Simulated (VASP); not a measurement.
Runs of VASP 6.6.1 on ReS. The structure is that of space group F-43m (No. 216), or close to it. The cells are those of the table. 

| level | potentials or basis | spin | cell | gap on the mesh (eV) | pressure (GPa) | moment (μB) |
| --- | --- | --- | --- | --- | --- | --- |
| PBE | VASP PAW PBE potentials, release 64 (Re, S) | collinear | a = 3.653 Å, angles 60.0°, 2 atoms | none | (b) | 0.01 |
| PBEsol | VASP PAW PBE potentials, release 64 (Re, S) | collinear | a = 3.703 Å, angles 60.0°, 2 atoms | none | -3.9 | 0.01 |
| PBE | VASP PAW PBE potentials, release 64 (Re, S) | off | a = 3.703 Å, angles 60.0°, 2 atoms | none | 1.3 | - |
| LDA | VASP PAW LDA potentials, release 64 (Re, S) | collinear | a = 3.703 Å, angles 60.0°, 2 atoms | none | (a) | 0.00 |
| PBE | VASP PAW PBE potentials, release 64 (Re, S) | collinear | a = 3.752 Å, angles 60.0°, 2 atoms | none | -5.4 | 0.06 |

Alike in all rows: task single point; k mesh 12 × 12 × 12; cutoff (eV) 520; smearing gaussian 0.05 eV.

Task: Fill in the values left out.

Result: (a) -6.7; (b) 9.7.

Caveats: spin-orbit coupling is left out, which moves the levels of the heavy elements; the cell stands under tension (at least some runs); the cell stands under pressure (at least some runs); the PAW data sets were made with another functional, which shifts forces and pressure a little (at least some runs); an odd number of electrons without spin polarisation forces a metal (at least some runs); a magnetic or distorted state may lie lower (at least some runs).

A k mesh can miss the band edges, and the runs leave out spin-orbit coupling on Re.

A gap of «none» marks levels without a gap at the run's occupations.

Wall-clock times with 2 atoms in the input: LDA single point, 51 s; PBEsol single point, 53 s; PBE single point (3 runs), 21 to 75 s each. They ran on one MPI rank of AMD EPYC 9R45 (Zen 5). Launch command: `mpirun -np 1 vasp_std > vasp.out`. Each time covers all that its run computed. The hosts were shared with other jobs, which can slow a run.
